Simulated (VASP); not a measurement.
Input of a VASP 6.6.1 run:

File INCAR:

```
SYSTEM = N
  PREC = Accurate
  ENCUT = 520
  EDIFF = 1E-8
  ISMEAR = -1
  SIGMA = 0.05
  LREAL = .False.
  LASPH = .True.
  NELM = 80
  ALGO = Normal
  ISIF = 2
  LWAVE = .False.
  LCHARG = .False.
  GGA = PE
  IVDW = 13
  LEFG = .True.
  NBANDS = 8
```

File KPOINTS:

```
Automatic mesh
0
Gamma
  16 16 16
  0 0 0
```

File POSCAR:

```
N
1.0
   -1.2002580820      1.2185361238      1.2185361238
    1.2185361238     -1.2002580820      1.2185361238
    1.2185361238      1.2185361238     -1.2002580820
N
1
Direct
    0.0000000000      0.0000000000      0.0000000000
```

Potentials or basis: VASP PAW PBE potentials, release 64 (N).

Launch:

```bash
$ cat potpaw_PBE.64/N/POTCAR > POTCAR
$ mpirun -np 1 vasp_std > vasp.out
```

Question: What does it give for the dispersion energy per atom?

Answer: -0.163 eV.

Question: Predict the band gap on the k mesh.

Answer: Zero (an odd number of electrons rules out a gap without spin polarisation).

Question: Estimate the pressure.

Answer: 0.4 GPa.

Stress tensor (GPa, compression positive):
```
0.42 1.23 1.23
1.23 0.42 1.23
1.23 1.23 0.42
```

Caveat: without QUAD_EFG the Cq values of the log hold for a quadrupole moment of 1 mb, not for the nuclei.

Time and hardware: the VASP run behind this took 16 s (wall time) on one MPI rank of Intel Xeon 8259CL. The host was shared with other jobs, which can slow a run.
